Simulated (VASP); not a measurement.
# Au (I4/mmm) in VASP: a series of runs

Au is run at these levels: PBEsol; tasks: single point.

All numbers are computed with VASP 6.6.1; they aren't measurements. Logs are shortened: lines on timing, memory, paths and dates and some standing lists are left out, and cuts for length are marked.

## (1) The cell of the first run

The structure is tetragonal, space group I4/mmm (No. 139). Conventional cell: a = 3.315 Å, b = 3.315 Å, c = 3.165 Å, α = 90.00°, β = 90.00°, γ = 90.00°. Within 3.7 Å of Au (site symmetry 4/mmm) lie 14 Au at 2.83 to 3.31 Å.

## (2) Single point, PBEsol (strain -0.0450 x Voigt [0, 1, 0, 0, 0, 0])

File INCAR:

```
SYSTEM = Au
ALGO     = Normal         ! electronic algorithm
EDIFF    = 1E-7           ! SCF threshold, eV
ENCUT    = 520            ! plane-wave cutoff, eV
GGA      = PS             ! functional
ISIF     = 2              ! what is computed and relaxed
ISMEAR   = 0              ! smearing method
LASPH    = .TRUE.         ! aspherical terms in the spheres
LCHARG   = .FALSE.        ! write CHGCAR
LREAL    = .FALSE.        ! projectors in reciprocal space
LWAVE    = .FALSE.        ! write WAVECAR
NBANDS   = 12             ! bands
NELM     = 80             ! most SCF steps
PREC     = Accurate       ! precision mode
SIGMA    = 0.15           ! smearing width, eV
```

File KPOINTS:

```
k-points
0
G
  20 20 20
  0 0 0
```

File POSCAR:

```
Au
1.0
   -1.6572690000      1.5826918950      1.6572690000
    1.6572690000     -1.5826918950      1.6572690000
    1.6572690000      1.5826918950     -1.6572690000
Au
1
Direct
    0.0000000000      0.0000000000      0.0000000000
```

Potentials or basis: VASP PAW PBE potentials, release 64 (Au).

On the command line:

```bash
$ cat potpaw_PBE.64/Au/POTCAR > POTCAR
$ mpirun -np 1 vasp_std > vasp.out
```

OUTCAR:

```text
SYSTEM = Au
   EDIFF = 1E-7
   ENCUT = 520
   GGA = PS
   ISIF = 2
   ISMEAR = 0
   LASPH = .TRUE.
   LREAL = .FALSE.
   NELM = 80
   PREC = Accurate

 ion  position               nearest neighbor table
   1  0.000  0.000  0.000-

  LATTYP: Found a body centered tetragonal cell.
 ALAT       =     3.3145380000
 C/A-ratio  =     0.9550000000

  Lattice vectors:

 A1 = (  -1.6572690000,  -1.5826918950,   1.6572690000)
 A2 = (   1.6572690000,  -1.5826918950,  -1.6572690000)
 A3 = (   1.6572690000,   1.5826918950,   1.6572690000)

Analysis of symmetry for initial positions (statically):
=====================================================================
 Subroutine PRICEL returns:
 Original cell was already a primitive cell.

 Routine SETGRP: Setting up the symmetry group for a
 body centered tetragonal supercell.

 Subroutine GETGRP returns: Found 16 space group operations
 (whereof 16 operations were pure point group operations)
 out of a pool of 16 trial point group operations.

The static configuration has the point symmetry D_4h.

Analysis of symmetry for dynamics (positions and initial velocities):
=====================================================================
 Subroutine PRICEL returns:
 Original cell was already a primitive cell.

 Routine SETGRP: Setting up the symmetry group for a
 body centered tetragonal supercell.

 Subroutine GETGRP returns: Found 16 space group operations
 (whereof 16 operations were pure point group operations)
 out of a pool of 16 trial point group operations.

The dynamic configuration has the point symmetry D_4h.

 Subroutine INISYM returns: Found 16 space group operations
 (whereof 16 operations are pure point group operations),
 and found     1 'primitive' translations

----------------------------------------------------------------------------------------

                                     Primitive cell

  volume of cell :      17.3877

  direct lattice vectors                    reciprocal lattice vectors
    -1.657269000  1.582691895  1.657269000     0.000000000  0.315917458  0.301701172
     1.657269000 -1.582691895  1.657269000     0.301701172  0.000000000  0.301701172
     1.657269000  1.582691895 -1.657269000     0.301701172  0.315917458  0.000000000

  length of vectors
     2.828072614  2.828072614  2.828072614     0.436837999  0.426669890  0.436837999

  position of ions in fractional coordinates (direct lattice)
     0.000000000  0.000000000  0.000000000

  ion indices of the primitive-cell ions
   primitive index   ion index
                 1           1

----------------------------------------------------------------------------------------

 KPOINTS: k-points

Automatic generation of k-mesh.
 Grid dimensions read from file:
 generate k-points for:   20   20   20

 Generating k-lattice:

  Cartesian coordinates                     Fractional coordinates (reciprocal lattice)
     0.000000000  0.015795873  0.015085059     0.050000000  0.000000000  0.000000000
     0.015085059  0.000000000  0.015085059     0.000000000  0.050000000  0.000000000
     0.015085059  0.015795873  0.000000000     0.000000000  0.000000000  0.050000000

  Length of vectors
     0.021841900  0.021333494  0.021841900

  Shift w.r.t. Gamma in fractional coordinates (k-lattice)
     0.000000000  0.000000000  0.000000000

 Subroutine IBZKPT returns following result:
 ===========================================

 Found    641 irreducible k-points:

 Following reciprocal coordinates:
            Coordinates               Weight
  0.000000  0.000000  0.000000      1.000000
  0.050000 -0.000000  0.000000      8.000000
  0.100000  0.000000  0.000000      8.000000
  0.150000 -0.000000  0.000000      8.000000
  0.200000  0.000000  0.000000      8.000000
  0.250000  0.000000  0.000000      8.000000
[... 16 lines left out ...]
 -0.450000  0.050000 -0.000000     16.000000
 -0.400000  0.050000 -0.000000     16.000000
 [... further k-points ...]
   k-points           NKPTS =    641   k-points in BZ     NKDIM =    641   number of bands    NBANDS=     12
   number of dos      NEDOS =    301   number of ions     NIONS =      1
   total plane-waves  NPLWV =  13824
   dimension x,y,z NGX =    24 NGY =   24 NGZ =   24
   dimension x,y,z NGXF=    48 NGYF=   48 NGZF=   48
   ions per type =               1
   NGX,Y,Z   is equivalent  to a cutoff of  14.11, 14.11, 14.11 a.u.
   NGXF,Y,Z  is equivalent  to a cutoff of  28.22, 28.22, 28.22 a.u.
 SYSTEM =  Au
   PREC   = accura    normal or accurate (medium, high low for compatibility)
   ISTART =      0    job   : 0-new  1-cont  2-samecut
   ICHARG =      2    charge: 1-file 2-atom 10-const
   ISPIN  =      1    spin polarized calculation?
   LNONCOLLINEAR =      F non collinear calculations
   LSORBIT =      F    spin-orbit coupling
   LASPH  =      T    aspherical Exc in radial PAW
   ENCUT  =  520.0 eV  38.22 Ry    6.18 a.u.   5.26  5.26  5.26*2*pi/ulx,y,z
   NELM   =     80;   NELMIN=  2; NELMDL= -5     # of ELM steps
   EDIFF  = 0.1E-06   stopping-criterion for ELM
   LREAL  =      F    real-space projection
   EDIFFG = 0.1E-05   stopping-criterion for IOM
   NSW    =      0    number of steps for IOM
   IBRION =     -1    ionic relax: 0-MD 1-quasi-New 2-CG
   NFREE  =      0    steps in history (QN), initial steepest desc. (CG)
   ISIF   =      2    stress and relaxation
   ISYM   =      2    0-nonsym 1-usesym 2-fastsym
   POTIM  = 0.5000    time-step for ionic-motion
   TEBEG  =    0.0;   TEEND  =   0.0 temperature during run
   PSTRESS=    0.0 pullay stress
   NELECT =      11.0000    total number of electrons
   NUPDOWN=      -1.0000    fix difference up-down
   EMIN   =  10.00;   EMAX   =-10.00  energy-range for DOS
   EFERMI =   0.00;   METHOD = LEGACY
   ISMEAR =     0;   SIGMA  =   0.15  broadening in eV -4-tet -1-fermi 0-gaus
   EFERMI_NEDOS =   21; number of points for ismear=-14 and -15
   IALGO  =     38    algorithm
   IMIX   =      4    mixing-type and parameters
     AMIX     =   0.40;   BMIX     =  1.00
     AMIX_MAG =   1.60;   BMIX_MAG =  1.00
  volume/ion in A,a.u.               =      17.39       117.34
  Fermi-wavevector in a.u.,A,eV,Ry     =   1.405373  2.655770 26.872502  1.975073
  Thomas-Fermi vector in A             =   2.527841
   LORBIT       =      0    0 simple, 1 ext, 2 COOP (PROOUT), +10 PAW based schemes
   GGA     = PS    functional components
   LHFCALC =     F    Hartree Fock is set to
   AEXX    =    0.0000 exact exchange contribution
   IVDW    =     0    specifies the selected vdW correction
   LEPSILON=     F    determine dielectric tensor
   LRPA    =     F    only Hartree local field effects (RPA)
 non-spin polarized calculation
 Gauss-broadening in eV      SIGMA  =   0.15
  energy-cutoff  :      520.00
  volume of cell :       17.39
 maximum number of plane-waves:       482
 NGX is ok and might be reduce to    24

 number of electron      11.0000001 magnetization

 Free energy of the ion-electron system (eV)
  ---------------------------------------------------
  ext. energy  EPLUGINS =         0.00000000
  ---------------------------------------------------
  free energy    TOTEN  =        -3.90156123 eV

  energy without entropy =       -3.89862790  energy(sigma->0) =       -3.90009456

 E-fermi :   8.9853     XC(G=0): -12.7683

 val. band max:        8.9790083983   @ k =  -0.1000   0.5000   0.0500
 cond. band min:       8.9925098667   @ k =   0.4500  -0.4000   0.1000
 fundamental gap:      0.0135014684
 Fermi energy:         8.9852696518

 k-point     1 :       0.0000    0.0000    0.0000
  band No.  band energies     occupation
      1      -0.7523      2.00000
      2       4.0043      2.00000
      3       4.3088      2.00000
      4       4.3088      2.00000
      5       5.8848      2.00000
      6       6.2493      2.00000
      7      25.1634      0.00000
      8      25.1634      0.00000
      9      26.0211      0.00000
     10      32.4205      0.00000
     11      32.4205      0.00000
     12      33.6923      0.00000

 k-point     2 :       0.0500   -0.0000    0.0000
  band No.  band energies     occupation
      1      -0.6597      2.00000
      2       4.0178      2.00000
      3       4.3085      2.00000
      4       4.3287      2.00000
      5       5.8842      2.00000
      6       6.2204      2.00000
      7      25.1977      0.00000
      8      25.2815      0.00000
      9      25.9907      0.00000
     10      31.3727      0.00000
     11      32.1105      0.00000
     12      32.4660      0.00000

 k-point     3 :       0.1000    0.0000    0.0000
  band No.  band energies     occupation
      1      -0.3872      2.00000
      2       3.9931      2.00000
      3       4.3041      2.00000
      4       4.4551      2.00000
      5       5.8801      2.00000
      6       6.1533      2.00000
      7      25.2227      0.00000
      8      25.6270      0.00000
      9      25.7845      0.00000
     10      30.0473      0.00000
     11      30.9082      0.00000
     12      31.2486      0.00000
[... 286 lines left out ...]
 k-point    23 :      -0.4500    0.0500   -0.0000
  band No.  band energies     occupation
      1       1.9511      2.00000
      2       3.1041      2.00000
      3       5.8374      2.00000
      4       6.3488      2.00000
      5       6.8688      2.00000
      6       7.9447      2.00000
      7      14.0282      0.00000
      8      21.2931      0.00000
      9      22.5849      0.00000
     10      29.9370      0.00000
     11      30.4833      0.00000
     12      32.1669      0.00000

 k-point    24 :      -0.4000    0.0500   -0.0000
  band No.  band energies     occupation
      1       1.9463      2.00000
      2       3.1962      2.00000
      3       5.5780      2.00000
      4       6.1164      2.00000
      5       6.4335      2.00000
      6       7.2069      2.00000
      7      15.8776      0.00000
      8      21.7583      0.00000
      9      23.3754      0.00000
     10      29.5438      0.00000
     11      30.0557      0.00000
     12      32.3352      0.00000

 [... further k-points ...]

------------------------ aborting loop because EDIFF is reached ----------------------------------------

  FORCE on cell =-STRESS in cart. coord.  units (eV):
  Direction    XX          YY          ZZ          XY          YZ          ZX
  --------------------------------------------------------------------------------------
  -------------------------------------------------------------------------------------
  Total       -0.3642301     -0.4130817     -0.3642301     -0.0000000      0.0000000      0.0000000
  in kB      -33.5617057    -38.0631041    -33.5617057     -0.0000000      0.0000000      0.0000000
  external PRESSURE =     -35.0621718 kB  Pullay stress =       0.0000000 kB

 VOLUME and BASIS-vectors are now :
 -----------------------------------------------------------------------------
  energy-cutoff  :      520.00
  volume of cell :       17.39
      direct lattice vectors                 reciprocal lattice vectors
    -1.657269000  1.582691895  1.657269000     0.000000000  0.315917458  0.301701172
     1.657269000 -1.582691895  1.657269000     0.301701172  0.000000000  0.301701172
     1.657269000  1.582691895 -1.657269000     0.301701172  0.315917458  0.000000000

 POSITION                                       TOTAL-FORCE (eV/Angst)
 -----------------------------------------------------------------------------------
      0.00000      0.00000      0.00000         0.000000     -0.000000      0.000000
 -----------------------------------------------------------------------------------
    total drift:                                0.000000      0.000000     -0.000000

  FREE ENERGIE OF THE ION-ELECTRON SYSTEM (eV)
  ---------------------------------------------------
  free  energy   TOTEN  =        -3.9015612318 eV

  energy  without entropy=       -3.8986278957  energy(sigma->0) =       -3.90009456
```

It took 30 s on 1 thread of Intel Xeon 6975P-C (Granite Rapids), shared host; peak memory 0.24 GiB.

What came out:

| Property | Result |
| --- | --- |
| Free energy | -3.9016 eV |
| Pressure | -3.5 GPa |
| Band gap on the k mesh | zero (an odd number of electrons rules out a gap without spin polarisation) |

Stress tensor (GPa, compression positive):
```
-3.36  0.00  0.00
 0.00 -3.81  0.00
 0.00  0.00 -3.36
```

Caveat: the cell differs from its parent crystal (strain -0.0450 x Voigt [0, 1, 0, 0, 0, 0]); the cell stands under tension; the PAW data sets were made with another functional, which shifts forces and pressure a little; spin-orbit coupling is left out, which moves the levels of the heavy elements.

## (3) Single point, PBEsol (strain -0.0300 x Voigt [0, 1, 0, 0, 0, 0])

File INCAR:

```
ALGO = Normal ; EDIFF = 1E-6
ENCUT = 520 ; GGA = PS
ISIF = 2 ; ISMEAR = 0
LASPH = T ; LCHARG = F
LREAL = F ; LWAVE = F
NBANDS = 12 ; NELM = 80
PREC = Accurate ; SIGMA = 0.15
```

File KPOINTS:

```
k-points
0
Gamma
  20 20 20
```

File POSCAR:

```
Au
1.0
   -1.6572690000      1.6075509300      1.6572690000
    1.6572690000     -1.6075509300      1.6572690000
    1.6572690000      1.6075509300     -1.6572690000
Au
1
Direct
    0.0000000000      0.0000000000      0.0000000000
```

Potentials or basis: VASP PAW PBE potentials, release 64 (Au).

On the command line:

```bash
$ cat potpaw_PBE.64/Au/POTCAR > POTCAR
$ mpirun -np 1 vasp_std > vasp.out
```

Run time: 29 s. Hardware: 1 thread of Intel Xeon 6975P-C (Granite Rapids), shared host; peak memory 0.25 GiB.

The run converged. Its results:

| Quantity | Value |
| --- | --- |
| Free energy | -3.8935 eV |
| Pressure | -5.8 GPa |
| Band gap on the k mesh | zero (an odd number of electrons rules out a gap without spin polarisation) |

Stress tensor (GPa, compression positive):
```
-5.74  0.00  0.00
 0.00 -5.88  0.00
 0.00  0.00 -5.74
```

Levels at points of the mesh, in eV from the Fermi level:
```
           k point  band 3  band 4  band 5  band 6  band 7  band 8  band 9  band 10
(0.00, 0.00, 0.00)   -4.63   -4.63   -2.98   -2.75   16.28   16.28   16.83    23.32
(0.50, 0.00, 0.00)   -2.96   -2.59   -1.39   -0.51    3.41   12.16   13.37    20.97
(0.00, 0.50, 0.00)   -3.16   -2.73   -1.43   -0.68    3.16   12.59   14.07    21.91
(0.50, 0.50, 0.50)   -1.79   -1.79   -1.72    5.90    5.90    6.78    9.21    15.28
```

Caveat: the cell differs from its parent crystal (strain -0.0300 x Voigt [0, 1, 0, 0, 0, 0]); the cell stands under tension; the PAW data sets were made with another functional, which shifts forces and pressure a little; spin-orbit coupling is left out, which moves the levels of the heavy elements.

[end of part 1 of 2]

The gap in the log of VASP goes by the Fermi energy; the results here count the filled bands.